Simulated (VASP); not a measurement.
# ZnCu (Pm-3m) in VASP: a series of runs

The runs below take ZnCu through vibrations by perturbation theory, elastic constants, with PBEsol.

Everything below comes from runs of VASP 6.6.1. Logs are shortened: lines on timing, memory, paths and dates and some standing lists are left out, and cuts for length are marked.

## 1. The cell of the first run

Symmetry: Pm-3m, No. 221, cubic system. The conventional cell has a = 2.945 Å, b = 2.945 Å, c = 2.945 Å, α = 90.00°, β = 90.00°, γ = 90.00°. Within 3.4 Å of Zn (site symmetry m-3m) lie 8 Cu at 2.55 Å and 6 Zn at 2.94 Å. Cu (site symmetry m-3m) has 8 Zn at 2.55 Å and 6 Cu at 2.94 Å within 3.4 Å.

## 2. Vibrations by perturbation theory, PBEsol

Input file INCAR:

```
SYSTEM = ZnCu
PREC = Accurate
ENCUT = 600
EDIFF = 1E-8
ISMEAR = -1
SIGMA = 0.05
LREAL = .False.
LASPH = .True.
NELM = 120
ALGO = Normal
ISIF = 2
LWAVE = .False.
LCHARG = .False.
GGA = PS
NBANDS = 18
IBRION = 8
NSW = 1
GGA_COMPAT = .False.
```

Input file KPOINTS:

```
Automatic mesh
0
Gamma
  8 8 8
  0 0 0
```

Input file POSCAR:

```
ZnCu
1.0
    2.9450000000      0.0000000000      0.0000000000
    0.0000000000      2.9450000000      0.0000000000
    0.0000000000      0.0000000000      2.9450000000
Zn Cu
1 1
Direct
    0.5000000000      0.5000000000      0.5000000000
    0.0000000000      0.0000000000      0.0000000000
```

Potentials or basis: VASP PAW PBE potentials, release 64 (Zn, Cu).

Started as:

```
> cat potpaw_PBE.64/Zn/POTCAR potpaw_PBE.64/Cu/POTCAR > POTCAR
> mpirun -np 1 vasp_std > vasp.out
```

OUTCAR:

```text
SYSTEM = ZnCu
   PREC = Accurate
   ENCUT = 600
   EDIFF = 1E-8
   ISMEAR = -1
   LREAL = .False.
   LASPH = .True.
   NELM = 120
   ISIF = 2
   GGA = PS
   IBRION = 8
   NSW = 1

 ion  position               nearest neighbor table
   1  0.500  0.500  0.500-   2 2.55   2 2.55   2 2.55   2 2.55   2 2.55   2 2.55   2 2.55   2 2.55

   2  0.000  0.000  0.000-   1 2.55   1 2.55   1 2.55   1 2.55   1 2.55   1 2.55   1 2.55   1 2.55

  LATTYP: Found a simple cubic cell.
 ALAT       =     2.9450000000

  Lattice vectors:

 A1 = (   2.9450000000,   0.0000000000,   0.0000000000)
 A2 = (   0.0000000000,   2.9450000000,   0.0000000000)
 A3 = (   0.0000000000,   0.0000000000,   2.9450000000)

Analysis of symmetry for initial positions (statically):
=====================================================================
 Subroutine PRICEL returns:
 Original cell was already a primitive cell.

 Routine SETGRP: Setting up the symmetry group for a
 simple cubic supercell.

 Subroutine GETGRP returns: Found 48 space group operations
 (whereof 48 operations were pure point group operations)
 out of a pool of 48 trial point group operations.

The static configuration has the point symmetry O_h .

Analysis of symmetry for dynamics (positions and initial velocities):
=====================================================================
 Subroutine PRICEL returns:
 Original cell was already a primitive cell.

 Routine SETGRP: Setting up the symmetry group for a
 simple cubic supercell.

 Subroutine GETGRP returns: Found 48 space group operations
 (whereof 48 operations were pure point group operations)
 out of a pool of 48 trial point group operations.

The dynamic configuration has the point symmetry O_h .

 Subroutine INISYM returns: Found 48 space group operations
 (whereof 48 operations are pure point group operations),
 and found     1 'primitive' translations

----------------------------------------------------------------------------------------

                                     Primitive cell

  volume of cell :      25.5421

  direct lattice vectors                    reciprocal lattice vectors
     2.945000000  0.000000000  0.000000000     0.339558574  0.000000000  0.000000000
     0.000000000  2.945000000  0.000000000     0.000000000  0.339558574  0.000000000
     0.000000000  0.000000000  2.945000000     0.000000000  0.000000000  0.339558574

  length of vectors
     2.945000000  2.945000000  2.945000000     0.339558574  0.339558574  0.339558574

  position of ions in fractional coordinates (direct lattice)
     0.500000000  0.500000000  0.500000000
     0.000000000  0.000000000  0.000000000

  ion indices of the primitive-cell ions
   primitive index   ion index
                 1           1
                 2           2

----------------------------------------------------------------------------------------

 KPOINTS: Automatic mesh

Automatic generation of k-mesh.
 Grid dimensions read from file:
 generate k-points for:    8    8    8

 Generating k-lattice:

  Cartesian coordinates                     Fractional coordinates (reciprocal lattice)
     0.042444822  0.000000000  0.000000000     0.125000000  0.000000000  0.000000000
     0.000000000  0.042444822  0.000000000     0.000000000  0.125000000  0.000000000
     0.000000000  0.000000000  0.042444822     0.000000000  0.000000000  0.125000000

  Length of vectors
     0.042444822  0.042444822  0.042444822

  Shift w.r.t. Gamma in fractional coordinates (k-lattice)
     0.000000000  0.000000000  0.000000000

 Subroutine IBZKPT returns following result:
 ===========================================

 Found     35 irreducible k-points:

 Following reciprocal coordinates:
            Coordinates               Weight
  0.000000  0.000000  0.000000      1.000000
  0.125000  0.000000  0.000000      6.000000
  0.250000  0.000000  0.000000      6.000000
  0.375000  0.000000  0.000000      6.000000
  0.500000  0.000000  0.000000      3.000000
  0.125000  0.125000  0.000000     12.000000
[... 16 lines left out ...]
  0.375000  0.375000  0.125000     24.000000
  0.500000  0.375000  0.125000     24.000000
 [... further k-points ...]
   k-points           NKPTS =     35   k-points in BZ     NKDIM =     35   number of bands    NBANDS=     18
   number of dos      NEDOS =    301   number of ions     NIONS =      2
   total plane-waves  NPLWV =  13824
   dimension x,y,z NGX =    24 NGY =   24 NGZ =   24
   dimension x,y,z NGXF=    48 NGYF=   48 NGZF=   48
   ions per type =               1   1
   NGX,Y,Z   is equivalent  to a cutoff of  13.55, 13.55, 13.55 a.u.
   NGXF,Y,Z  is equivalent  to a cutoff of  27.10, 27.10, 27.10 a.u.
 SYSTEM =  ZnCu
   PREC   = accura    normal or accurate (medium, high low for compatibility)
   ISTART =      0    job   : 0-new  1-cont  2-samecut
   ICHARG =      2    charge: 1-file 2-atom 10-const
   ISPIN  =      1    spin polarized calculation?
   LNONCOLLINEAR =      F non collinear calculations
   LSORBIT =      F    spin-orbit coupling
   LASPH  =      T    aspherical Exc in radial PAW
   ENCUT  =  600.0 eV  44.10 Ry    6.64 a.u.   5.88  5.88  5.88*2*pi/ulx,y,z
   NELM   =    120;   NELMIN=  2; NELMDL= -5     # of ELM steps
   EDIFF  = 0.1E-07   stopping-criterion for ELM
   LREAL  =      F    real-space projection
   EDIFFG = 0.1E-06   stopping-criterion for IOM
   NSW    =      1    number of steps for IOM
   IBRION =      8    ionic relax: 0-MD 1-quasi-New 2-CG
   NFREE  =      0    steps in history (QN), initial steepest desc. (CG)
   ISIF   =      2    stress and relaxation
   ISYM   =      2    0-nonsym 1-usesym 2-fastsym
   POTIM  = 0.5000    time-step for ionic-motion
   TEBEG  =    0.0;   TEEND  =   0.0 temperature during run
   PSTRESS=    0.0 pullay stress
   NELECT =      23.0000    total number of electrons
   NUPDOWN=      -1.0000    fix difference up-down
   EMIN   =  10.00;   EMAX   =-10.00  energy-range for DOS
   EFERMI =   0.00;   METHOD = LEGACY
   ISMEAR =    -1;   SIGMA  =   0.05  broadening in eV -4-tet -1-fermi 0-gaus
   EFERMI_NEDOS =   21; number of points for ismear=-14 and -15
   IALGO  =     38    algorithm
   IMIX   =      4    mixing-type and parameters
     AMIX     =   0.40;   BMIX     =  1.00
     AMIX_MAG =   1.60;   BMIX_MAG =  1.00
  volume/ion in A,a.u.               =      12.77        86.18
  Fermi-wavevector in a.u.,A,eV,Ry     =   1.580880  2.987429 34.003415  2.499180
  Thomas-Fermi vector in A             =   2.681040
   LORBIT       =      0    0 simple, 1 ext, 2 COOP (PROOUT), +10 PAW based schemes
   GGA     = PS    functional components
   LHFCALC =     F    Hartree Fock is set to
   AEXX    =    0.0000 exact exchange contribution
   IVDW    =     0    specifies the selected vdW correction
   LEPSILON=     F    determine dielectric tensor
   LRPA    =     F    only Hartree local field effects (RPA)
 non-spin polarized calculation
  energy-cutoff  :      600.00
  volume of cell :       25.54
 maximum number of plane-waves:       876
 NGX is ok and might be reduce to    24
   NGX = 11   NGY = 11   NGZ = 11

--------------------------------------- Ionic step        1  -------------------------------------------

 number of electron      23.0000000 magnetization

 Free energy of the ion-electron system (eV)
  ---------------------------------------------------
  ext. energy  EPLUGINS =         0.00000000
  ---------------------------------------------------
  free energy    TOTEN  =        -6.09640133 eV

  energy without entropy =       -6.09166548  energy(sigma->0) =       -6.09403340

 E-fermi :   5.1187     XC(G=0): -12.5645

 val. band max:        4.9978877763   @ k =   0.3750   0.2500   0.1250
 cond. band min:       5.2134761818   @ k =   0.3750   0.3750   0.1250
 fundamental gap:      0.2155884055
 Fermi energy:         5.1187177806

 k-point     1 :       0.0000    0.0000    0.0000
  band No.  band energies     occupation
      1      -5.0021      2.00000
      2      -2.4530      2.00000
      3      -2.4530      2.00000
      4      -1.7544      2.00000
      5      -1.7544      2.00000
      6      -1.7544      2.00000
[... 10 lines left out ...]
     17      17.6158      0.00000
     18      28.8006      0.00000
[... 466 lines left out ...]
      2      -2.2090      2.00000
      3      -2.0599      2.00000
      4      -2.0216      2.00000
      5      -1.5697      2.00000
      6       0.5976      2.00000
[... 10 lines left out ...]
     17      19.9638      0.00000
     18      20.8353      0.00000

 [... further k-points ...]
[... 5 lines left out ...]
  --------------------------------------------------------------------------------------
  -------------------------------------------------------------------------------------
  Total       -0.5977368     -0.5977368     -0.5977368      0.0000000     -0.0000000      0.0000000
  in kB      -37.4942532    -37.4942532    -37.4942532      0.0000000     -0.0000000      0.0000000
  external PRESSURE =     -37.4942532 kB  Pullay stress =       0.0000000 kB

 VOLUME and BASIS-vectors are now :
 -----------------------------------------------------------------------------
  energy-cutoff  :      600.00
  volume of cell :       25.54
      direct lattice vectors                 reciprocal lattice vectors
     2.945000000  0.000000000  0.000000000     0.339558574  0.000000000  0.000000000
     0.000000000  2.945000000  0.000000000     0.000000000  0.339558574  0.000000000
     0.000000000  0.000000000  2.945000000     0.000000000  0.000000000  0.339558574

 POSITION                                       TOTAL-FORCE (eV/Angst)
 -----------------------------------------------------------------------------------
      1.47250      1.47250      1.47250         0.000000      0.000000      0.000000
      0.00000      0.00000      0.00000         0.000000      0.000000      0.000000
 -----------------------------------------------------------------------------------
    total drift:                                0.000000      0.000000     -0.000000

  FREE ENERGIE OF THE ION-ELECTRON SYSTEM (eV)
  ---------------------------------------------------
  free  energy   TOTEN  =        -6.0964013259 eV

  energy  without entropy=       -6.0916654767  energy(sigma->0) =       -6.09403340

[... ionic steps 2 to 3 ...]

--------------------------------------- Ionic step        4  -------------------------------------------

------------------------ aborting loop because EDIFF is reached ----------------------------------------

[... ionic steps 5 to 6 ...]

--------------------------------------- Ionic step        7  -------------------------------------------

 Free energy of the ion-electron system (eV)
  ---------------------------------------------------
  ---------------------------------------------------
  free energy    TOTEN  =        -0.23930015 eV

  energy without entropy =       -0.23930015

------------------------ aborting loop because EDIFF is reached ----------------------------------------

 INTERNAL STRAIN TENSOR  FOR ION    2  DIRECTION 1   (eV/Angst):
 -----------------------------------------------------------------------------
     0.00974  0.00000  0.00000
     0.00000  0.00453  0.00000
     0.00000  0.00000  0.00453

 INTERNAL STRAIN TENSOR FOR ION    2 for displacements in x,y,z  (eV/Angst):
          X           Y           Z          XY          YZ          ZX
  --------------------------------------------------------------------------------
  x     0.00000     0.00000     0.00000     0.00000     0.00000     0.00000
  y     0.00000     0.00000     0.00000     0.00000     0.00000     0.00000
  z     0.00000     0.00000     0.00000     0.00000     0.00000     0.00000

 SECOND DERIVATIVES (NOT SYMMETRIZED)
 ------------------------------------
               1X          1Y          1Z          2X          2Y          2Z
  1X    -4.495782   -0.000000    0.000000    4.495782    0.000000    0.000000
  1Y     0.000000   -4.495782   -0.000000    0.000000    4.495782    0.000000
  1Z    -0.000000    0.000000   -4.495782    0.000000    0.000000    4.495782
  2X     4.556089    0.000000   -0.000000   -4.556089   -0.000000    0.000000
  2Y    -0.000000    4.556089    0.000000    0.000000   -4.556089   -0.000000
  2Z    -0.000000   -0.000000    4.556089    0.000000    0.000000   -4.556089

 Eigenvectors and eigenvalues of the dynamical matrix
 ----------------------------------------------------

   1 f  =    5.858890 THz    36.812491 2PiTHz  195.431530 cm-1    24.230411 meV
             X         Y         Z           dx          dy          dz
      1.472500  1.472500  1.472500     0.178549    0.654287   -0.171893
      0.000000  0.000000  0.000000    -0.182332   -0.668149    0.175535

   2 f  =    5.858890 THz    36.812491 2PiTHz  195.431530 cm-1    24.230411 meV
             X         Y         Z           dx          dy          dz
      1.472500  1.472500  1.472500     0.674975   -0.184195    0.000000
      0.000000  0.000000  0.000000    -0.689275    0.188097    0.000000
[... 11 lines left out ...]
   5 f/i=    0.019513 THz     0.122603 2PiTHz    0.650879 cm-1     0.080699 meV
             X         Y         Z           dx          dy          dz
      1.472500  1.472500  1.472500     0.011348    0.053445   -0.712387
      0.000000  0.000000  0.000000     0.011112    0.052336   -0.697608

   6 f/i=    0.019513 THz     0.122603 2PiTHz    0.650879 cm-1     0.080699 meV
             X         Y         Z           dx          dy          dz
      1.472500  1.472500  1.472500     0.147957    0.696853    0.054636
      0.000000  0.000000  0.000000     0.144888    0.682396    0.053503

--------------------------------------------------------------------------------------------------------

 ELASTIC MODULI CONTR FROM IONIC RELAXATION (kBar)
 Direction    XX          YY          ZZ          XY          YZ          ZX
 --------------------------------------------------------------------------------
 XX           0.0000      0.0000      0.0000      0.0000      0.0000      0.0000
 YY           0.0000      0.0000      0.0000      0.0000      0.0000      0.0000
 ZZ           0.0000      0.0000      0.0000      0.0000      0.0000      0.0000
 XY           0.0000      0.0000      0.0000      0.0000      0.0000      0.0000
 YZ           0.0000      0.0000      0.0000      0.0000      0.0000      0.0000
 ZX           0.0000      0.0000      0.0000      0.0000      0.0000      0.0000
 --------------------------------------------------------------------------------
```

It took 66 s on 1 thread of Intel Xeon Platinum 8488C (Sapphire Rapids), shared host; peak memory 0.23 GiB.

What came out:

| Quantity | Value |
| --- | --- |
| Highest phonon frequency at Γ, LO-TO splitting left out | 195 cm⁻¹ |

Phonon frequencies in cm⁻¹ (negative: imaginary):
```
              q point           frequencies
(0.000, 0.000, 0.000)  -1 -1 -1 195 195 195
```

Caveat: the cell wasn't relaxed at this level first, which shifts response properties; the PAW data sets were made with another functional, which shifts forces and pressure a little.

## 3. Elastic constants, PBEsol

Input file INCAR:

```
SYSTEM = ZnCu
PREC     = Accurate       ! precision mode
ENCUT    = 600            ! plane-wave cutoff, eV
EDIFF    = 1E-8           ! SCF threshold, eV
ISMEAR   = -1             ! smearing method
SIGMA    = 0.05           ! smearing width, eV
LREAL    = .False.        ! projectors in reciprocal space
LASPH    = .True.         ! aspherical terms in the spheres
NELM     = 120            ! most SCF steps
ALGO     = Normal         ! electronic algorithm
ISIF     = 3              ! what is computed and relaxed
LWAVE    = .False.        ! write WAVECAR
LCHARG   = .False.        ! write CHGCAR
GGA      = PS             ! functional
NBANDS   = 18             ! bands
IBRION   = 6              ! ionic algorithm
NFREE    = 2            
POTIM    = 0.015          ! step
NSW      = 1              ! ionic steps
GGA_COMPAT= .False.
```

Input file KPOINTS:

```
regular mesh
0
Gamma
  8 8 8
  0 0 0
```

POSCAR is that of step 2.

Potentials or basis: VASP PAW PBE potentials, release 64 (Zn, Cu).

Started as:

```
> cat potpaw_PBE.64/Zn/POTCAR potpaw_PBE.64/Cu/POTCAR > POTCAR
> mpirun -np 1 vasp_std > vasp.out
```

Wall time 4.5 min (1 thread of Intel Xeon Platinum 8488C (Sapphire Rapids), shared host); peak memory 0.31 GiB.

The run converged. Its results:

```
Elastic constants C11, C12, C44                         : 129, 106, 96 GPa
Voigt bulk modulus                                      : 114 GPa
Highest phonon frequency at Γ, LO-TO splitting left out : 195 cm⁻¹
```

Phonon frequencies in cm⁻¹ (negative: imaginary):
| q point | frequencies |
| --- | --- |
| (0.000, 0.000, 0.000) | 0 0 0 195 195 195 |

Elastic tensor in Voigt notation (GPa, in the Cartesian axes of the cell as first typed):
```
129 106 106   0   0   0
106 129 106   0   0   0
106 106 129   0   0   0
  0   0   0  96   0   0
  0   0   0   0  96   0
  0   0   0   0   0  96
```

Clamped-ion elastic tensor (GPa):
```
129 106 106   0   0   0
106 129 106   0   0   0
106 106 129   0   0   0
  0   0   0  96   0   0
  0   0   0   0  96   0
  0   0   0   0   0  96
```

Pressure term: the cell is under a tension of 3.7 GPa (a pressure of −3.7 GPa), the mean of the first three numbers on the first "in kB" line of OUTCAR. That line isn't among those quoted here. By the convention of its IBRION = 6 tables, VASP leaves the pressure out of the nine constants of the upper-left block (C11, C12, …, C33). The slopes of stress against strain, which give the moduli and decide stability, include it. So 3.7 GPa was taken from those nine, and the others, such as C44, are unchanged. That makes C11 129 GPa in place of 133, and the Voigt bulk modulus 114 GPa in place of 118.

Caveat: the cell is under stress, which shifts elastic constants; the PAW data sets were made with another functional, which shifts forces and pressure a little.
